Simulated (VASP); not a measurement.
Here is a VASP 6.6.1 calculation.

The input INCAR:

```
ALGO = Normal
EDIFF = 1E-6
ENCUT = 500
GGA = PS
GGA_COMPAT = False
ISIF = 2
ISMEAR = 0
LASPH = True
LCHARG = False
LREAL = False
LWAVE = False
NBANDS = 16
NELM = 120
PREC = Accurate
SIGMA = 0.01
```

KPOINTS

```
k-points
0
Gamma
  7 7 7
```

File POSCAR:

```
GaAs
1.0
    3.9977700000      0.0000000000      0.0000000000
    1.9988850000      3.4621703785      0.0000000000
    1.9988850000      1.1540567928      3.2641655363
Ga As
1 1
Direct
    0.0000000000      0.0000000000      0.0000000000
    0.2500000000      0.2500000000      0.2500000000
```

Potentials or basis: VASP PAW PBE potentials, release 64 (Ga_d, As).

Command:

```sh
$ cat potpaw_PBE.64/Ga_d/POTCAR potpaw_PBE.64/As/POTCAR > POTCAR
$ mpirun -np 1 vasp_std > vasp.out
```

Problem. Estimate the band gap on the k mesh.

Solution. 0.45 eV, direct.

Problem. What does it give for the pressure?

Solution. 0.3 GPa.

Caveat: the PAW data sets were made with another functional, which shifts forces and pressure a little.

**What was measured.**

“Evidence of valence band perturbations in GaAsN/GaAs(001): A combined variable-angle spectroscopic ellipsometry and modulated photoreflectance investigation”, 2008, arxiv:0805.2212 reports, for a bulk crystal of GaAs at 300 K: band gap 1.412 ± 0.01 eV (direct).

Against the measured gap of GaAs, 1.412 eV (direct; 300 K; “Evidence of valence band perturbations in GaAsN/GaAs(001): A combined variable-angle spectroscopic ellipsometry and modulated photoreflectance investigation”, 2008, arxiv:0805.2212), the calculated 0.45 eV is off by -0.96 eV. 3 values of this kind are on record (1.412 to 1.51 eV); this one was drawn at random among those near their median, those with a stated uncertainty first. Spin-orbit coupling on As, Ga is left out. The value is that of PBEsol, without temperature or zero-point motion. Semilocal functionals fall short of measured gaps as a rule.

Time and hardware: the PBEsol single point behind this (2 atoms in its input) took 19 s of wall time on one MPI rank of Intel Xeon Platinum 8375C (Ice Lake). The host was shared, so the time is rough.
